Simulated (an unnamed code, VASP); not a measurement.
# One calculation of LiAg3Cl3, two programs

INCAR

```
SYSTEM = LiAg3Cl3
PREC = Accurate
ENCUT = 600
EDIFF = 1E-6
ISMEAR = 0
SIGMA = 0.1
LREAL = .FALSE.
LASPH = .TRUE.
NELM = 80
ALGO = Normal
ISIF = 3
LWAVE = .FALSE.
LCHARG = .FALSE.
GGA = PE
IBRION = 2
NSW = 90
EDIFFG = -0.04
```

File KPOINTS:

```
Automatic mesh
0
G
  3 6 3
  0 0 0
```

The input POSCAR:

```
LiAg3Cl3
1.0
    5.7983388400      0.0000000000      0.0000000000
    0.0000000000      3.3687770600      0.0000000000
   -2.8991694200      0.0000000000      5.0215087400
Li Ag Cl
1 3 3
Direct
    0.6667000000      0.5000000000      0.3333000000
    0.1912880200      0.5000000000      0.8087119800
    0.6174239700      0.5000000000      0.8087119800
    0.8087119800      0.0000000000      0.1912880200
    0.1912880200      0.5000000000      0.3825760300
    0.8087119800      0.0000000000      0.6174239700
    0.3825760300      0.0000000000      0.1912880200
```

Input for the unnamed code:

```yaml
crystal:
  lattice:
    - [5.79833884, 0.0, 0.0]
    - [0.0, 3.36877706, 0.0]
    - [-2.89916942, 0.0, 5.02150874]
  atoms:
    - { symbol: Li, position: [0.6667, 0.5, 0.3333] }
    - { symbol: Ag, position: [0.19128802, 0.5, 0.80871198] }
    - { symbol: Ag, position: [0.61742397, 0.5, 0.80871198] }
    - { symbol: Ag, position: [0.80871198, 0.0, 0.19128802] }
    - { symbol: Cl, position: [0.19128802, 0.5, 0.38257603] }
    - { symbol: Cl, position: [0.80871198, 0.0, 0.61742397] }
    - { symbol: Cl, position: [0.38257603, 0.0, 0.19128802] }
basis:
  ecutwfc: 420
kpoints:
  mp_grid: { grid: [3, 6, 3] }
hamiltonian:
  xc: pbe
scf:
  occupations: { method: gaussian, width: 0.1 }
  lower_state_search: "off"
output:
  forces: true
  stress: true
  eigenvalues: true
relax:
  adjacent_minimum: "off"
  f_tol: 0.04
  max_steps: 70
  cell: { stress_tol: 0.4 }
```

Alike in both runs: task relaxation of cell and atoms; functional PBE; k mesh 3 × 6 × 3; occupations gaussian, width 0.1 eV; no spin polarisation.

|  | VASP | unnamed code |
| --- | --- | --- |
| version | VASP 6.6.1 | unnamed code |
| potentials or method | VASP PAW PBE potentials, release 64 (Li_sv, Ag, Cl), cutoff 600 eV | scalar-relativistic, plane waves, PAW |
| valence electrons in the cell | 57 | 81 |

|  | VASP | unnamed code | unnamed code less VASP |
| --- | --- | --- | --- |
| gap on the k mesh at the Fermi level, each at its own relaxed structure (eV) | none | none | - |
| relaxed volume (Å³/atom) | 20.35 | 20.59 | +0.236 |
| relaxed length of the cell vector where the two differ most in proportion (Å) | 8.796 | 7.015 | -1.7811 |

A gap of «none» marks a metal or a gap that the smearing closes. One of these differences is far larger than is usual between the two programs; its cause wasn't traced. VASP's potentials hold 57 valence electrons a cell and the unnamed code's 81, so a difference there can come from the potentials and not from the codes.

The k mesh is coarse, so the values compare programs but aren't converged. Noted on VASP's run: the cutoff is under 1.25 times that of the potentials, so the pressure is a little rough; the volume moved by over 15 %.

How long it took:

- unnamed code: 6.4 min of wall time on 1 thread of an Arm Neoverse V1, started by `dft run input.yaml --threads 1 --pin off --max-ram 2560MiB --backend cpu --events-out ev --progress --plain --runs-dir out`.

Each run was timed once on a host shared with other jobs, which can slow it. The unnamed code's time covers its whole relaxation, of 30 steps. The unnamed code was a development build. These times show the scale of the cost.
